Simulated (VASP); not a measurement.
# Ta (P-1) in VASP: single point with PBE

Aim: the single point of Ta with PBE.

All numbers are computed with VASP 6.6.1; they aren't measurements. Logs are shortened: lines on timing, memory, paths and dates and some standing lists are left out, and cuts for length are marked.

### 1 The cell of the first run

The typed cell holds 2 atoms: a = 2.927 Å, b = 2.972 Å, c = 5.203 Å, α = 90.37°, β = 89.03°, γ = 120.18°.

### 2 Single point, PBE (atoms moved at random and the cell strained at random)

INCAR

```
SYSTEM = Ta
  PREC = Accurate
  ENCUT = 520
  EDIFF = 1E-6
  ISMEAR = 0
  SIGMA = 0.1
  LREAL = .FALSE.
  LASPH = .TRUE.
  NELM = 60
  ALGO = Fast
  ISIF = 2
  LWAVE = .FALSE.
  LCHARG = .FALSE.
  GGA = PE
  NBANDS = 18
```

KPOINTS

```
Automatic mesh
0
G
  14 14 8
  0 0 0
```

POSCAR

```
Ta
1.0
    2.9264174138     -0.0176922696      0.0247981812
   -1.4785306619      2.5785640435     -0.0094854074
    0.0441716427      0.0059928778      5.2031611964
Ta
2
Direct
    0.6118843692      0.2894085827      0.7568850394
    0.3881156308      0.7105914173      0.2431149606
```

Potentials or basis: VASP PAW PBE potentials, release 64 (Ta_pv).

On the command line:

```console
> cat potpaw_PBE.64/Ta_pv/POTCAR > POTCAR
> mpirun -np 1 vasp_std > vasp.out
```

OUTCAR:

```text
SYSTEM = Ta
   PREC = Accurate
   ENCUT = 520
   EDIFF = 1E-6
   ISMEAR = 0
   LREAL = .FALSE.
   LASPH = .TRUE.
   NELM = 60
   ISIF = 2
   GGA = PE

 ion  position               nearest neighbor table
   1  0.612  0.289  0.757-   2 2.94   2 3.02   2 3.07   2 3.17   2 3.23   2 3.29
   2  0.388  0.711  0.243-   1 2.94   1 3.02   1 3.07   1 3.17   1 3.23   1 3.29

  LATTYP: Found a triclinic cell.
 ALAT       =     2.9265759594
 B/A-ratio  =     1.0156563882
 C/A-ratio  =     1.7779658589
 COS(alpha) =     0.0064145554
 COS(beta)  =     0.0169547860
 COS(gamma) =     0.5026650415

  Lattice vectors:

 A1 = (  -2.9264174138,   0.0176922696,  -0.0247981812)
 A2 = (  -1.4785306619,   2.5785640435,  -0.0094854074)
 A3 = (  -0.0441716427,  -0.0059928778,  -5.2031611964)

Analysis of symmetry for initial positions (statically):
=====================================================================
 Subroutine PRICEL returns:
 Original cell was already a primitive cell.

 Routine SETGRP: Setting up the symmetry group for a
 triclinic supercell.

 Subroutine GETGRP returns: Found  2 space group operations
 (whereof  2 operations were pure point group operations)
 out of a pool of  2 trial point group operations.

The static configuration has the point symmetry S_2 .

Analysis of symmetry for dynamics (positions and initial velocities):
=====================================================================
 Subroutine PRICEL returns:
 Original cell was already a primitive cell.

 Routine SETGRP: Setting up the symmetry group for a
 triclinic supercell.

 Subroutine GETGRP returns: Found  2 space group operations
 (whereof  2 operations were pure point group operations)
 out of a pool of  2 trial point group operations.

The dynamic configuration has the point symmetry S_2 .

 Subroutine INISYM returns: Found  2 space group operations
 (whereof  2 operations are pure point group operations),
 and found     1 'primitive' translations

----------------------------------------------------------------------------------------

                                     Primitive cell

  volume of cell :      39.1238

  direct lattice vectors                    reciprocal lattice vectors
     2.926417414 -0.017692270  0.024798181     0.342930061  0.196622166 -0.003137730
    -1.478530662  2.578564044 -0.009485407     0.002356730  0.389162355 -0.000468235
     0.044171643  0.005992878  5.203161196    -0.001630103 -0.000227652  0.192204956

[... 77 lines left out ...]
   ISPIN  =      1    spin polarized calculation?
   LNONCOLLINEAR =      F non collinear calculations
   LSORBIT =      F    spin-orbit coupling
   LASPH  =      T    aspherical Exc in radial PAW
   ENCUT  =  520.0 eV  38.22 Ry    6.18 a.u.   5.44  5.53  9.67*2*pi/ulx,y,z
   NELM   =     60;   NELMIN=  2; NELMDL= -5     # of ELM steps
   EDIFF  = 0.1E-05   stopping-criterion for ELM
   LREAL  =      F    real-space projection
   EDIFFG = 0.1E-04   stopping-criterion for IOM
   NSW    =      0    number of steps for IOM
   IBRION =     -1    ionic relax: 0-MD 1-quasi-New 2-CG
   NFREE  =      0    steps in history (QN), initial steepest desc. (CG)
   ISIF   =      2    stress and relaxation
   ISYM   =      2    0-nonsym 1-usesym 2-fastsym
   POTIM  = 0.5000    time-step for ionic-motion
   TEBEG  =    0.0;   TEEND  =   0.0 temperature during run
   PSTRESS=    0.0 pullay stress
   NELECT =      22.0000    total number of electrons
   NUPDOWN=      -1.0000    fix difference up-down
   EMIN   =  10.00;   EMAX   =-10.00  energy-range for DOS
   EFERMI =   0.00;   METHOD = LEGACY
   ISMEAR =     0;   SIGMA  =   0.10  broadening in eV -4-tet -1-fermi 0-gaus
   EFERMI_NEDOS =   21; number of points for ismear=-14 and -15
   IALGO  =     68    algorithm
   IMIX   =      4    mixing-type and parameters
     AMIX     =   0.40;   BMIX     =  1.00
     AMIX_MAG =   1.60;   BMIX_MAG =  1.00
  volume/ion in A,a.u.               =      19.56       132.01
  Fermi-wavevector in a.u.,A,eV,Ry     =   1.351249  2.553489 24.842504  1.825873
  Thomas-Fermi vector in A             =   2.478686
   LORBIT       =      0    0 simple, 1 ext, 2 COOP (PROOUT), +10 PAW based schemes
   GGA     = PE    functional components
   LHFCALC =     F    Hartree Fock is set to
   AEXX    =    0.0000 exact exchange contribution
   IVDW    =     0    specifies the selected vdW correction
   LEPSILON=     F    determine dielectric tensor
   LRPA    =     F    only Hartree local field effects (RPA)
 non-spin polarized calculation
 RMM-DIIS sequential band-by-band and
 Gauss-broadening in eV      SIGMA  =   0.10
  energy-cutoff  :      520.00
  volume of cell :       39.12
 maximum number of plane-waves:      1079
 NGX is ok and might be reduce to    24

 number of electron      21.9999998 magnetization

 Free energy of the ion-electron system (eV)
  ---------------------------------------------------
  ext. energy  EPLUGINS =         0.00000000
  ---------------------------------------------------
  free energy    TOTEN  =       -23.09470797 eV

  energy without entropy =      -23.08046225  energy(sigma->0) =      -23.08758511

 E-fermi :   5.1937     XC(G=0): -12.1878

 val. band max:        5.1926823497   @ k =  -0.2143  -0.2143   0.2500
 cond. band min:       5.1937625748   @ k =   0.1429  -0.1429   0.1250
 fundamental gap:      0.0010802252
 Fermi energy:         5.1936768875

 k-point     1 :       0.0000    0.0000    0.0000
  band No.  band energies     occupation
      1     -29.3818      2.00000
      2     -28.6224      2.00000
      3     -28.5771      2.00000
      4     -28.5071      2.00000
      5     -28.4889      2.00000
      6     -28.4511      2.00000
[... 481 lines left out ...]
      5     -28.6020      2.00000
      6     -28.5358      2.00000
[... 10 lines left out ...]
     17      10.1807      0.00000
     18      12.3473      0.00000

 [... further k-points ...]
[... 5 lines left out ...]
  --------------------------------------------------------------------------------------
  -------------------------------------------------------------------------------------
  Total       -2.4595769     -0.9098237     -2.0048124     -0.6017055      0.0798654      0.3709641
  in kB     -100.7231987    -37.2585830    -82.0999386    -24.6407036      3.2706038     15.1915107
  external PRESSURE =     -73.3605734 kB  Pullay stress =       0.0000000 kB

 VOLUME and BASIS-vectors are now :
 -----------------------------------------------------------------------------
  energy-cutoff  :      520.00
  volume of cell :       39.12
      direct lattice vectors                 reciprocal lattice vectors
     2.926417414 -0.017692270  0.024798181     0.342930061  0.196622166 -0.003137730
    -1.478530662  2.578564044 -0.009485407     0.002356730  0.389162355 -0.000468235
     0.044171643  0.005992878  5.203161196    -0.001630103 -0.000227652  0.192204956

 POSITION                                       TOTAL-FORCE (eV/Angst)
 -----------------------------------------------------------------------------------
      1.39616      0.73997      3.95062        -0.439618     -0.154055     -0.603008
      0.09590      1.82690      1.26785         0.439618      0.154055      0.603008
 -----------------------------------------------------------------------------------
    total drift:                               -0.000000      0.000000     -0.000000

  FREE ENERGIE OF THE ION-ELECTRON SYSTEM (eV)
  ---------------------------------------------------
  free  energy   TOTEN  =       -23.0947079742 eV

  energy  without entropy=      -23.0804622519  energy(sigma->0) =      -23.08758511
```

stdout:

```text
POSCAR found type information on POSCAR Ta
 POSCAR found :  1 types and       2 ions
 scaLAPACK will be used
 LDA part: xc-table for (Slater+PW92), standard interpolation
 POSCAR, INCAR and KPOINTS ok, starting setup
 FFT: planning ... GRIDC
 FFT: planning ... GRID_SOFT
 FFT: planning ... GRID
 WAVECAR not read
 entering main loop
```

It took 3.7 min on 1 thread of AMD EPYC 9R45 (Zen 5), shared host; peak memory 0.5 GiB.

What came out:

```yaml
Free_energy: -23.0947 eV
Pressure: -7.3 GPa
Largest_force: 0.762 eV/Å
Band_gap_on_the_k_mesh: zero (bands 11 and 12 overlap by 2.27 eV)
```

Forces in eV/Å, atoms in the order of the input:
```
Ta  -0.440 -0.154 -0.603
Ta   0.440  0.154  0.603
```

Stress tensor (GPa, compression positive):
```
-10.07  -2.46   1.52
 -2.46  -3.73   0.33
  1.52   0.33  -8.21
```

Levels at points of the mesh, in eV from the Fermi level:
| k point | band 7 | band 8 | band 9 | band 10 | band 11 | band 12 | band 13 | band 14 | band 15 | band 16 |
| --- | --- | --- | --- | --- | --- | --- | --- | --- | --- | --- |
| (0.00, 0.00, 0.00) | -7.94 | -4.67 | -0.61 | -0.02 | 0.32 | 1.03 | 1.20 | 1.30 | 2.24 | 3.62 |
| (0.50, 0.00, 0.00) | -4.18 | -3.57 | -3.49 | -0.08 | 0.58 | 0.73 | 1.04 | 5.32 | 6.20 | 6.32 |
| (0.00, 0.50, 0.00) | -3.60 | -3.56 | -2.57 | -1.09 | -0.82 | 0.23 | 1.21 | 5.00 | 5.95 | 6.39 |
| (0.50, 0.50, 0.00) | -3.78 | -3.50 | -2.94 | -0.55 | -0.48 | 0.24 | 1.21 | 4.67 | 6.06 | 6.25 |
| (0.00, 0.00, 0.50) | -6.25 | -6.08 | -1.24 | -0.82 | 0.54 | 0.68 | 0.85 | 0.87 | 3.65 | 4.13 |
| (0.50, 0.00, 0.50) | -3.82 | -3.81 | -2.32 | -1.96 | 1.07 | 1.23 | 2.15 | 2.67 | 5.06 | 5.48 |
| (0.00, 0.50, 0.50) | -4.23 | -4.21 | -2.18 | -2.04 | 1.42 | 1.47 | 2.60 | 2.84 | 5.40 | 5.68 |
| (0.50, 0.50, 0.50) | -4.15 | -4.10 | -2.18 | -2.09 | 1.28 | 1.44 | 2.66 | 2.84 | 5.22 | 5.72 |

Caveat: the cell differs from its parent crystal (atoms moved at random and the cell strained at random); the stress differs along the axes, from -10 to -4 GPa; spin-orbit coupling is left out, which moves the levels of the heavy elements.
